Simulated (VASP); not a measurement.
# Ti in VASP: notebook

Runs on Ti. Level: PBE. Tasks: single point.

Program: VASP 6.6.1. These are calculated values, not measurements. Logs are shortened: lines on timing, memory, paths and dates and some standing lists are left out, and cuts for length are marked.

## 1. The cell of the first run

The cell holds a slab with vacuum, 6 atoms: a = 2.939 Å, b = 2.939 Å, c = 26.623 Å, α = 90.00°, β = 90.00°, γ = 120.00°.

## 2. Single point, PBE

INCAR

```
PREC = Accurate
ENCUT = 450
EDIFF = 1E-6
ISMEAR = 0
SIGMA = 0.1
LREAL = F
LASPH = T
NELM = 300
ALGO = Normal
ISIF = 2
LWAVE = F
LCHARG = F
LDIPOL = T
IDIPOL = 3
DIPOL = 0.5 0.5 0.500
GGA = PE
NBANDS = 45
GGA_COMPAT = F
NELMDL = -8
AMIX = 0.1
BMIX = 1E-4
AMIX_MAG = 0.4
BMIX_MAG = 1E-4
KPAR = 4
```

KPOINTS

```
Automatic mesh
0
Gamma
  12 12 1
```

POSCAR

```
Ti
1.0
    2.9390512758      0.0000000000      0.0000000000
   -1.4695256379      2.5452930679      0.0000000000
    0.0000000000      0.0000000000     26.6233947077
Ti
6
Direct
    0.6666666667      0.3333333333      0.2817071257
    0.3333333333      0.6666666667      0.3690242754
    0.6666666667      0.3333333333      0.4563414251
    0.3333333333      0.6666666667      0.5436585749
    0.6666666667      0.3333333333      0.6309757246
    0.3333333333      0.6666666667      0.7182928743
```

Potentials or basis: VASP PAW PBE potentials, release 64 (Ti_sv).

Command:

```
$ cat potpaw_PBE.64/Ti_sv/POTCAR > POTCAR
$ mpirun -np 4 vasp_std > vasp.out
```

OUTCAR:

```text
PREC = Accurate
   ENCUT = 450
   EDIFF = 1E-6
   ISMEAR = 0
   LREAL = F
   LASPH = T
   NELM = 300
   ISIF = 2
   GGA = PE
   NELMDL = -8
   AMIX = 0.1
   AMIX_MAG = 0.4

 ion  position               nearest neighbor table
   1  0.667  0.333  0.282-   2 2.88   2 2.88   2 2.88
   2  0.333  0.667  0.369-   1 2.88   3 2.88   1 2.88   3 2.88   1 2.88   3 2.88
   3  0.667  0.333  0.456-   2 2.88   2 2.88   2 2.88   4 2.88   4 2.88   4 2.88
   4  0.333  0.667  0.544-   5 2.88   5 2.88   5 2.88   3 2.88   3 2.88   3 2.88
   5  0.667  0.333  0.631-   4 2.88   6 2.88   4 2.88   6 2.88   4 2.88   6 2.88
   6  0.333  0.667  0.718-   5 2.88   5 2.88   5 2.88

  LATTYP: Found a hexagonal cell.
 ALAT       =     2.9390512758
 C/A-ratio  =     9.0584995665

  Lattice vectors:

 A1 = (   2.9390512758,   0.0000000000,   0.0000000000)
 A2 = (  -1.4695256379,   2.5452930679,   0.0000000000)
 A3 = (   0.0000000000,   0.0000000000,  26.6233947077)

Analysis of symmetry for initial positions (statically):
=====================================================================
 Subroutine PRICEL returns:
 Original cell was already a primitive cell.

 Routine SETGRP: Setting up the symmetry group for a
 hexagonal supercell.

 Subroutine GETGRP returns: Found 12 space group operations
 (whereof 12 operations were pure point group operations)
 out of a pool of 24 trial point group operations.

The static configuration has the point symmetry D_3d.

Analysis of symmetry for dynamics (positions and initial velocities):
=====================================================================
 Subroutine PRICEL returns:
 Original cell was already a primitive cell.

 Routine SETGRP: Setting up the symmetry group for a
 hexagonal supercell.

 Subroutine GETGRP returns: Found 12 space group operations
 (whereof 12 operations were pure point group operations)
 out of a pool of 24 trial point group operations.

The dynamic configuration has the point symmetry D_3d.

 Subroutine INISYM returns: Found 12 space group operations
 (whereof 12 operations are pure point group operations),
 and found     1 'primitive' translations

----------------------------------------------------------------------------------------

                                     Primitive cell

  volume of cell :     199.1629

  direct lattice vectors                    reciprocal lattice vectors
     2.939051276  0.000000000  0.000000000     0.340245850  0.196441033  0.000000000
    -1.469525638  2.545293068  0.000000000     0.000000000  0.392882066  0.000000000
     0.000000000  0.000000000 26.623394708     0.000000000  0.000000000  0.037560950

  length of vectors
     2.939051276  2.939051276 26.623394708     0.392882066  0.392882066  0.037560950

  position of ions in fractional coordinates (direct lattice)
     0.666666667  0.333333333  0.281707126
     0.333333333  0.666666667  0.369024275
     0.666666667  0.333333333  0.456341425
     0.333333333  0.666666667  0.543658575
     0.666666667  0.333333333  0.630975725
     0.333333333  0.666666667  0.718292874

  ion indices of the primitive-cell ions
   primitive index   ion index
                 1           1
                 2           2
                 3           3
                 4           4
                 5           5
                 6           6

----------------------------------------------------------------------------------------

 KPOINTS: Automatic mesh

Automatic generation of k-mesh.
 Grid dimensions read from file:
 generate k-points for:   12   12    1

 Generating k-lattice:

  Cartesian coordinates                     Fractional coordinates (reciprocal lattice)
     0.028353821  0.016370086  0.000000000     0.083333333 -0.000000000  0.000000000
     0.000000000  0.032740172  0.000000000     0.000000000  0.083333333  0.000000000
     0.000000000  0.000000000  0.037560950     0.000000000  0.000000000  1.000000000

  Length of vectors
     0.032740172  0.032740172  0.037560950

  Shift w.r.t. Gamma in fractional coordinates (k-lattice)
     0.000000000  0.000000000  0.000000000

 Subroutine IBZKPT returns following result:
 ===========================================

 Found     19 irreducible k-points:

 Following reciprocal coordinates:
            Coordinates               Weight
  0.000000  0.000000  0.000000      1.000000
  0.083333  0.000000  0.000000      6.000000
  0.166667  0.000000  0.000000      6.000000
  0.250000  0.000000  0.000000      6.000000
  0.333333  0.000000  0.000000      6.000000
  0.416667 -0.000000  0.000000      6.000000
[... 11 lines left out ...]
  0.333333  0.250000  0.000000     12.000000
  0.333333  0.333333  0.000000      2.000000
   k-points           NKPTS =     19   k-points in BZ     NKDIM =     19   number of bands    NBANDS=     45
   number of dos      NEDOS =    301   number of ions     NIONS =      6
   total plane-waves  NPLWV =  76800
   dimension x,y,z NGX =    20 NGY =   20 NGZ =  192
   dimension x,y,z NGXF=    40 NGYF=   40 NGZF=  384
   ions per type =               6
   NGX,Y,Z   is equivalent  to a cutoff of  11.31, 11.31, 11.99 a.u.
   NGXF,Y,Z  is equivalent  to a cutoff of  22.63, 22.63, 23.98 a.u.
 SYSTEM =  unknown system
   PREC   = accura    normal or accurate (medium, high low for compatibility)
   ISTART =      0    job   : 0-new  1-cont  2-samecut
   ICHARG =      2    charge: 1-file 2-atom 10-const
   ISPIN  =      1    spin polarized calculation?
   LNONCOLLINEAR =      F non collinear calculations
   LSORBIT =      F    spin-orbit coupling
   LASPH  =      T    aspherical Exc in radial PAW
   ENCUT  =  450.0 eV  33.07 Ry    5.75 a.u.   5.08  5.08 46.05*2*pi/ulx,y,z
   NELM   =    300;   NELMIN=  2; NELMDL= -8     # of ELM steps
   EDIFF  = 0.1E-05   stopping-criterion for ELM
   LREAL  =      F    real-space projection
[... 7 lines left out ...]
   TEBEG  =    0.0;   TEEND  =   0.0 temperature during run
   PSTRESS=    0.0 pullay stress
   NELECT =      72.0000    total number of electrons
   NUPDOWN=      -1.0000    fix difference up-down
   EMIN   =  10.00;   EMAX   =-10.00  energy-range for DOS
   EFERMI =   0.00;   METHOD = LEGACY
   ISMEAR =     0;   SIGMA  =   0.10  broadening in eV -4-tet -1-fermi 0-gaus
   EFERMI_NEDOS =   21; number of points for ismear=-14 and -15
   IALGO  =     38    algorithm
   IMIX   =      4    mixing-type and parameters
     AMIX     =   0.10;   BMIX     =  0.00
     AMIX_MAG =   0.40;   BMIX_MAG =  0.00
  volume/ion in A,a.u.               =      33.19       224.00
  Fermi-wavevector in a.u.,A,eV,Ry     =   1.166226  2.203848 18.505066  1.360084
  Thomas-Fermi vector in A             =   2.302742
   LORBIT       =      0    0 simple, 1 ext, 2 COOP (PROOUT), +10 PAW based schemes
   GGA     = PE    functional components
   LHFCALC =     F    Hartree Fock is set to
   AEXX    =    0.0000 exact exchange contribution
   IVDW    =     0    specifies the selected vdW correction
   LEPSILON=     F    determine dielectric tensor
   LRPA    =     F    only Hartree local field effects (RPA)
 non-spin polarized calculation
 Gauss-broadening in eV      SIGMA  =   0.10
  energy-cutoff  :      450.00
  volume of cell :      199.16
 maximum number of plane-waves:      4347
   NGX = 11   NGY = 11   NGZ = 93

 dipolmoment           0.000000      0.000000     -0.000000 electrons x Angstroem

 number of electron      71.9999983 magnetization

 dipolmoment           0.000000      0.000000      0.000000 electrons x Angstroem

 Free energy of the ion-electron system (eV)
  ---------------------------------------------------
  ext. energy  EPLUGINS =         0.00000000
  ---------------------------------------------------
  free energy    TOTEN  =       -45.08310109 eV

  energy without entropy =      -45.02776919  energy(sigma->0) =      -45.05543514

 E-fermi :   2.3780     XC(G=0):  -6.8046

 val. band max:        2.3598456811   @ k =   0.1667   0.0833   0.0000
 cond. band min:       2.3788422297   @ k =   0.1667   0.0000   0.0000
 fundamental gap:      0.0189965486
 Fermi energy:         2.3780192162

 k-point     1 :       0.0000    0.0000    0.0000
  band No.  band energies     occupation
      1     -54.5908      2.00000
      2     -54.5907      2.00000
      3     -54.4611      2.00000
      4     -54.4111      2.00000
      5     -54.3617      2.00000
      6     -54.3432      2.00000
[... 37 lines left out ...]
     44       3.1709      0.00000
     45       3.1887      0.00000

 k-point     2 :       0.0833    0.0000    0.0000
  band No.  band energies     occupation
      1     -54.5858      2.00000
      2     -54.5857      2.00000
      3     -54.4549      2.00000
      4     -54.4062      2.00000
      5     -54.3578      2.00000
      6     -54.3401      2.00000
[... 37 lines left out ...]
     44       3.2913      0.00000
     45       3.3216      0.00000

 k-point     3 :       0.1667    0.0000    0.0000
  band No.  band energies     occupation
      1     -54.5721      2.00000
      2     -54.5720      2.00000
      3     -54.4376      2.00000
      4     -54.3924      2.00000
      5     -54.3472      2.00000
      6     -54.3321      2.00000
[... 37 lines left out ...]
     44       3.4069      0.00000
     45       3.5272      0.00000

 k-point     4 :       0.2500    0.0000    0.0000
  band No.  band energies     occupation
      1     -54.5534      2.00000
      2     -54.5533      2.00000
      3     -54.4130      2.00000
      4     -54.3735      2.00000
      5     -54.3331      2.00000
      6     -54.3217      2.00000
[... 661 lines left out ...]
     44       3.5256      0.00000
     45       3.6664      0.00000

 k-point    18 :       0.3333    0.2500    0.0000
  band No.  band energies     occupation
      1     -54.5089      2.00000
      2     -54.5088      2.00000
      3     -54.3435      2.00000
      4     -54.3321      2.00000
      5     -54.3020      2.00000
      6     -54.3017      2.00000
[... 37 lines left out ...]
     44       3.7622      0.00000
     45       3.8414      0.00000

 k-point    19 :       0.3333    0.3333    0.0000
  band No.  band energies     occupation
      1     -54.5063      2.00000
      2     -54.5063      2.00000
      3     -54.3344      2.00000
      4     -54.3344      2.00000
      5     -54.3007      2.00000
      6     -54.3007      2.00000
[... 37 lines left out ...]
     44       3.8687      0.00000
     45       3.9007      0.00000

------------------------ aborting loop because EDIFF is reached ----------------------------------------

 vacuum level on the upper side and lower side of the slab       (xc-potential included)        -0.039        -0.039

  FORCE on cell =-STRESS in cart. coord.  units (eV):
  Direction    XX          YY          ZZ          XY          YZ          ZX
  --------------------------------------------------------------------------------------
  -------------------------------------------------------------------------------------
  Total       -2.0909117     -2.0909117     -2.4917378      0.0000000     -0.0000000      0.0000000
  in kB      -16.8204607    -16.8204607    -20.0449294      0.0000000     -0.0000000      0.0000000
  external PRESSURE =     -17.8952836 kB  Pullay stress =       0.0000000 kB

 VOLUME and BASIS-vectors are now :
 -----------------------------------------------------------------------------
  energy-cutoff  :      450.00
  volume of cell :      199.16
      direct lattice vectors                 reciprocal lattice vectors
     2.939051276  0.000000000  0.000000000     0.340245850  0.196441033  0.000000000
    -1.469525638  2.545293068  0.000000000     0.000000000  0.392882066  0.000000000
     0.000000000  0.000000000 26.623394708     0.000000000  0.000000000  0.037560950

 POSITION                                       TOTAL-FORCE (eV/Angst)
 -----------------------------------------------------------------------------------
      1.46953      0.84843      7.50000         0.000000      0.000000      0.537294
     -0.00000      1.69686      9.82468        -0.000000     -0.000000     -0.611291
      1.46953      0.84843     12.14936        -0.000000      0.000000      0.068664
     -0.00000      1.69686     14.47404        -0.000000     -0.000000     -0.068664
      1.46953      0.84843     16.79872         0.000000      0.000000      0.611291
     -0.00000      1.69686     19.12339         0.000000     -0.000000     -0.537294
 -----------------------------------------------------------------------------------
    total drift:                                0.000000      0.000000     -0.000000

  FREE ENERGIE OF THE ION-ELECTRON SYSTEM (eV)
  ---------------------------------------------------
  free  energy   TOTEN  =       -45.0831010945 eV

  energy  without entropy=      -45.0277691883  energy(sigma->0) =      -45.05543514

 vacuum level on the upper side and lower side of the slab         6.765         6.765
```

Run time: 88 s. Hardware: 4 MPI ranks of Intel Xeon Platinum 8375C at 2.90GHz (Ice Lake), shared host; peak memory 0.31 GiB.

What came out:

| Property | Result |
| --- | --- |
| Free energy | -45.0831 eV |
| Largest force | 0.611 eV/Å |
| Band gap on the k mesh | zero (bands 36 and 37 overlap by 0.98 eV) |

Forces in eV/Å, atoms in the order of the input:
```
Ti   0.000  0.000  0.537
Ti   0.000  0.000 -0.611
Ti   0.000  0.000  0.069
Ti   0.000  0.000 -0.069
Ti   0.000  0.000  0.611
Ti   0.000  0.000 -0.537
```

## 3. Single point, PBE

INCAR

```
SYSTEM = Ti
PREC = Accurate
ENCUT = 450
EDIFF = 1E-6
ISMEAR = 0
SIGMA = 0.1
LREAL = .False.
LASPH = .True.
NELM = 300
ALGO = Normal
ISIF = 2
LWAVE = .False.
LCHARG = .True.
LDIPOL = .True.
IDIPOL = 3
DIPOL = 0.5 0.5 0.500
GGA = PE
LVHAR = .True.
LVACPOTAV = .True.
NBANDS = 45
GGA_COMPAT = .False.
NELMDL = -8
AMIX = 0.1
BMIX = 1E-4
AMIX_MAG = 0.4
BMIX_MAG = 1E-4
KPAR = 4
```

KPOINTS

```
Automatic mesh
0
Gamma
  12 12 1
  0 0 0
```

POSCAR

```
Ti
1.0
    2.9390512758      0.0000000000      0.0000000000
   -1.4695256379      2.5452930679      0.0000000000
    0.0000000000      0.0000000000     26.6233947077
Ti
6
Direct
    0.6666666667      0.3333333333      0.2862145606
    0.3333333333      0.6666666667      0.3673350430
    0.6666666667      0.3333333333      0.4571500045
    0.3333333333      0.6666666667      0.5428499604
    0.6666666667      0.3333333333      0.6326649852
    0.3333333333      0.6666666667      0.7137854463
```

Potentials or basis: VASP PAW PBE potentials, release 64 (Ti_sv).

Command:

```
$ cat potpaw_PBE.64/Ti_sv/POTCAR > POTCAR
$ mpirun -np 4 vasp_std > vasp.out
```

Run time: 59 s. Hardware: 4 MPI ranks of Intel Xeon 6975P-C (Granite Rapids), shared host; peak memory 0.3 GiB.

Results (log left out):

```yaml
Free_energy: -45.1915 eV
Largest_force: 0.019 eV/Å
Band_gap_on_the_k_mesh: zero (bands 36 and 37 overlap by 0.97 eV)
```

Forces on the atoms (eV/Å):
```
Ti   0.000  0.000  0.009
Ti   0.000  0.000 -0.008
Ti   0.000  0.000 -0.019
Ti   0.000  0.000  0.019
Ti   0.000  0.000  0.008
Ti   0.000  0.000 -0.009
```

Levels at points of the mesh, in eV from the Fermi level:
| k point | band 32 | band 33 | band 34 | band 35 | band 36 | band 37 | band 38 | band 39 | band 40 | band 41 |
| --- | --- | --- | --- | --- | --- | --- | --- | --- | --- | --- |
| (0.00, 0.00, 0.00) | -0.20 | 0.26 | 0.42 | 0.60 | 0.60 | 0.61 | 0.62 | 0.62 | 0.70 | 0.70 |
| (0.50, 0.00, 0.00) | -1.27 | -1.01 | -0.81 | -0.77 | 0.23 | 0.40 | 0.54 | 0.79 | 1.07 | 1.09 |

The gap in the log of VASP goes by the Fermi energy; the results here count the filled bands.